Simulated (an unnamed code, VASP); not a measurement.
**PbS in VASP and in the unnamed code**

POSCAR

```
PbS
1.0
    4.1599053900      0.0000000000      0.0000000000
    0.0000000000      0.0000000000     -4.2793209400
   -2.0799526950      5.9912968650      0.0000000000
Pb S
2 2
Direct
    0.1305633500      0.2500000000      0.2611267000
    0.8694366500      0.7500000000      0.7388733000
    0.3473879574      0.2843840843      0.7077837298
    0.6452029100      0.7500000000      0.2904058200
```

File INCAR.step1:

```
ALGO     = Normal         # electronic algorithm
EDIFF    = 1E-5           # SCF threshold, eV
ENCUT    = 550            # plane-wave cutoff, eV
GGA      = PE             # functional
GGA_COMPAT= False        
ISMEAR   = 0              # smearing method
LASPH    = True           # aspherical terms in the spheres
LCHARG   = False          # write CHGCAR
LREAL    = False          # projectors in reciprocal space
LWAVE    = True           # write WAVECAR
NBANDS   = 28             # bands
NELM     = 120            # most SCF steps
PREC     = Accurate       # precision mode
SIGMA    = 0.05           # smearing width, eV
```

INCAR.step2

```
ALGO     = Normal         # electronic algorithm
EDIFF    = 1E-6           # SCF threshold, eV
ENCUT    = 550            # plane-wave cutoff, eV
GGA_COMPAT= False        
ISIF     = 2              # what is computed and relaxed
ISMEAR   = 0              # smearing method
ISTART   = 1            
LASPH    = True           # aspherical terms in the spheres
LCHARG   = True           # write CHGCAR
LELF     = True           # ELF
LMIXTAU  = True         
LREAL    = False          # projectors in reciprocal space
LVHAR    = True         
LWAVE    = False          # write WAVECAR
METAGGA  = R2SCAN         # meta-GGA
NBANDS   = 28             # bands
NELM     = 120            # most SCF steps
PREC     = Accurate       # precision mode
SIGMA    = 0.05           # smearing width, eV
```

File KPOINTS:

```
k-points
0
Gamma
  8 8 8
```

Input for the unnamed code:

```yaml
crystal:
  lattice:
    - [4.15990539, 0.0, 0.0]
    - [0.0, 0.0, -4.27932094]
    - [-2.079952695, 5.991296865, 0.0]
  atoms:
    - { symbol: Pb, position: [0.13056335, 0.25, 0.2611267] }
    - { symbol: Pb, position: [0.86943665, 0.75, 0.7388733] }
    - { symbol: S, position: [0.3473879574, 0.2843840843, 0.7077837298] }
    - { symbol: S, position: [0.64520291, 0.75, 0.29040582] }
basis:
  ecutwfc: 500
  fft_grid_basis: typed
kpoints:
  mp_grid: { grid: [8, 8, 8] }
hamiltonian:
  xc: r2scan
  pseudopotentials: { kind: paw }
scf:
  occupations: { method: gaussian, width: 0.05 }
output:
  forces: true
  stress: true
  eigenvalues: true
  bader: true
  write_density: true
  volumetric_format: npy
```

Alike in both runs: task single point; functional r2SCAN; k mesh 8 × 8 × 8; occupations gaussian, width 0.05 eV; no spin polarisation.

```csv
,VASP,unnamed code
version,VASP 6.6.1,unnamed code
potentials or method,"VASP PAW PBE potentials, release 64 (Pb_d, S)","scalar-relativistic, plane waves, PAW"
plane-wave cutoff (eV),550,500
valence electrons in the cell,40,40
```

```csv
,VASP,unnamed code,unnamed code less VASP
gap on the k mesh at the Fermi level (eV),1.40,1.41,+0.002
pressure (GPa),0.2,0.2,-0.02
"traceless stress, the component that is largest in VASP (GPa)",0.59,0.59,+0.002
rms of the force components (eV/Å),0.082,0.080,-0.0017
```

VASP's potentials were made for PBE, not for r2SCAN. Atom by atom the forces differ by 0.005 eV/Å (rms over components).

Neither program's run includes spin-orbit coupling.

Run times:

|  | VASP | unnamed code |
| --- | --- | --- |
| wall time | not given | 288 s |
| run on | 1 core | 1 thread |
| processor | AMD EPYC 9755 | Arm Neoverse N1 |
| launch command | `mpirun -np 1 vasp_std > vasp.out` | `dft run input.yaml --threads 1 --pin off --max-ram 2560MiB --backend cpu --events-out ev --progress --plain --runs-dir out` |

Each time is that of a single run on a shared host, so it is rough. A run may also have computed things that aren't shown. The unnamed code was a development build. These times show the scale of the cost.
